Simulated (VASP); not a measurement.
Set up this calculation in VASP 6.6.1, as the native input.

* Task: single point
* Functional: PBE
* Dispersion: D3(BJ)
* Potentials or basis: VASP PAW PBE potentials, release 64 (Si)
* Cutoff: 520 eV
* k mesh: 9 × 9 × 1
* Occupations: gaussian, width 0.1 eV
* Spin: no spin polarisation
* Dipole correction: yes
* Further INCAR settings: ALGO = Normal; EDIFF = 1e-06; NBANDS = 16

The structure of Si lies in POSCAR:

```
Si
1.0
    3.8475254764      0.0000000000      0.0000000000
   -1.9237627382      3.3320548043      0.0000000000
    0.0000000000      0.0000000000     18.4415958250
Si
4
Direct
    0.3333333333      0.6666666667      0.2695427207
    0.6666666667      0.3333333333      0.2440135899
    0.1666666667      1.3333333333      0.5336629172
    0.5000000000      1.0000000000      0.5081337863
```

The input as run:

INCAR

```
SYSTEM = Si
PREC = Accurate
ENCUT = 520
EDIFF = 1E-6
ISMEAR = 0
SIGMA = 0.1
LREAL = .FALSE.
LASPH = .TRUE.
NELM = 100
ALGO = Normal
ISIF = 2
LWAVE = .FALSE.
LCHARG = .FALSE.
LDIPOL = .TRUE.
IDIPOL = 3
DIPOL = 0.5 0.5 0.389
GGA = PE
IVDW = 12
NBANDS = 16
```

KPOINTS

```
Automatic mesh
0
G
  9 9 1
  0 0 0
```

Potentials or basis: VASP PAW PBE potentials, release 64 (Si).

Run with:

```bash
$ cat potpaw_PBE.64/Si/POTCAR > POTCAR
$ mpirun -np 1 vasp_std > vasp.out
```

Results of the run:

```yaml
Largest_force: 0.110 eV/Å
Band_gap_on_the_k_mesh: 0.20 eV, direct
Dispersion_energy_per_atom: -0.228 eV
```

Wall time 120 s on 1 thread of Intel(R) Xeon(R) 6975P-C (Granite Rapids) (shared host), peak memory 0.37 GiB.
